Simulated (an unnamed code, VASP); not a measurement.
# Na2Hg: VASP beside the unnamed code

File POSCAR:

```
Na2Hg
1.0
    3.6195010000      0.0000000000      0.0000000000
   -1.8097500000      3.1345860000      0.0000000000
    0.0000000000      0.0000000000      5.8996630000
Na Hg
2 1
Direct
    0.3333300000      0.6666700000      0.2610000000
    0.6666700000      0.3333300000      0.7960000000
    0.0000000000      0.0000000000      0.0280000000
```

INCAR.step1

```
SYSTEM = Na2Hg
PREC = Accurate
ENCUT = 400
EDIFF = 1E-5
ISMEAR = 1
SIGMA = 0.0515
LREAL = .False.
LASPH = .True.
NELM = 120
ALGO = Normal
ISIF = 2
LWAVE = .True.
LCHARG = .False.
GGA = PE
NBANDS = 20
GGA_COMPAT = .False.
```

The input INCAR.step2:

```
SYSTEM = Na2Hg
PREC = Accurate
ENCUT = 400
EDIFF = 1E-6
ISMEAR = 1
SIGMA = 0.0515
LREAL = .False.
LASPH = .True.
NELM = 120
ALGO = Normal
ISIF = 2
LWAVE = .False.
LCHARG = .False.
GGA = PE
LHFCALC = .True.
AEXX = 0.25
PRECFOCK = Normal
ISTART = 1
NBANDS = 20
GGA_COMPAT = .False.
```

The input KPOINTS:

```
regular mesh
0
Gamma
  4 4 2
  0 0 0
```

Input for the unnamed code:

```yaml
crystal:
  lattice:
    - [3.619501, 0.0, 0.0]
    - [-1.80975, 3.134586, 0.0]
    - [0.0, 0.0, 5.899663]
  atoms:
    - { symbol: Na, position: [0.33333, 0.66667, 0.261] }
    - { symbol: Na, position: [0.66667, 0.33333, 0.796] }
    - { symbol: Hg, position: [0.0, 0.0, 0.028] }
  symmetry: { tolerance: 0.0003 }
kpoints:
  mp_grid: { grid: [4, 4, 2], shift: [0, 0, 0] }
magnetization:
  spin_polarized: false
scf:
  occupations: { method: methfessel_paxton, width: 0.0515 }
hamiltonian:
  pseudopotentials: { kind: paw }
  xc: pbe0
basis:
  ecutwfc: 420
  fft_grid_basis: typed
output:
  forces: true
  stress: true
  eigenvalues: true
  bader: true
  populations: true
  elf: true
  write_potential: true
  volumetric_format: npy
  dos:
    e_range: [-12, 8]
    de: 0.05
    projected: { site_lists: { Hg: [Hg], Na: [Na] } }
```

Alike in both runs: task single point; functional PBE0; k mesh 4 × 4 × 2; occupations methfessel-paxton of order 1, width 0.0515 eV; no spin polarisation.

|  | VASP | unnamed code |
| --- | --- | --- |
| version | VASP 6.6.1 | unnamed code |
| potentials or method | VASP PAW PBE potentials, release 64 (Na_pv, Hg) | PAW plane waves |
| plane-wave cutoff (eV) | 400 | 420 |
| valence electrons in the cell | 26 | 38 |

|  | VASP | unnamed code | unnamed code less VASP |
| --- | --- | --- | --- |
| pressure (GPa) | 22.2 | 22.2 | +0.04 |
| traceless stress, the component that is largest in VASP (GPa) | -5.73 | -5.68 | +0.041 |
| rms of the force components (eV/Å) | 1.385 | 1.362 | -0.0223 |

Atom by atom the forces differ by 0.023 eV/Å (rms over components). VASP's potentials hold 26 valence electrons a cell and the unnamed code's 38, so a difference there can come from the potentials and not from the codes. The unnamed code's warnings: filled band counts differ across k points, near symmetry operation missed by atoms, stress exchange threshold loose, stress scf threshold loose, structure snapped to symmetry.

The k mesh is coarse, so the values compare programs but aren't converged. Spin-orbit coupling is off throughout.
